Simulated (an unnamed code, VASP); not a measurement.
**One calculation of FeIr2, two programs**

```
Fe Ir
1.0
     0.00000    3.36326    3.36326
     3.36326    0.00000    3.36326
     3.36326    3.36326    0.00000
Fe Ir
2 4
Direct
  0.00000 0.00000 0.00000
  0.25000 0.25000 0.25000
  0.62500 0.62500 0.62500
  0.12500 0.62500 0.62500
  0.62500 0.62500 0.12500
  0.62500 0.12500 0.62500
```

Alike in both runs: task relaxation of cell and atoms; functional PBE; k mesh 4 × 4 × 4; occupations gaussian, width 0.1 eV; collinear spin.

|  | VASP | unnamed code |
| --- | --- | --- |
| version | VASP 6.6.1 | unnamed code |
| potentials or method | VASP PAW PBE potentials, release 64 (Fe, Ir), cutoff 600 eV | scalar-relativistic, plane waves, PAW |
| valence electrons in the cell | 52 | 100 |

```csv
,VASP,unnamed code,unnamed code less VASP
"gap on the k mesh at the Fermi level, each at its own relaxed structure (eV)",none,none,-
net moment per atom (μB),0.04,1.40,+1.354
size of the moment on the site where the two differ most (μB),0.01,3.34,+3.336
relaxed volume (Å³/atom),15.30,15.80,+0.502
relaxed length of the cell vector where the two differ most in proportion (Å),5.064,5.118,+0.0548
```

The net moments are unlike, so the other rows may belong to different states. Site moments also hang on the region over which each program counts them. A gap of «none» marks a metal or a gap that the smearing closes. VASP's potentials hold 52 valence electrons a cell and the unnamed code's 100, so a difference there can come from the potentials and not from the codes.

The k mesh is coarse, so the values compare programs but aren't converged. Neither program's run includes spin-orbit coupling. Noted on VASP's run: the volume moved by over 15 %.

Cost of the runs:

- unnamed code: 63 s of wall time on 1 thread of an Arm Neoverse V1, started by `dft run input.yaml --threads 1 --pin off --max-ram 2560MiB --backend cpu --events-out ev --progress --plain --runs-dir out`.

Each time is that of a single run on a shared host, so it is rough. The unnamed code's time covers its whole relaxation, of 8 steps. The unnamed code was a development build. These times show the scale of the cost.
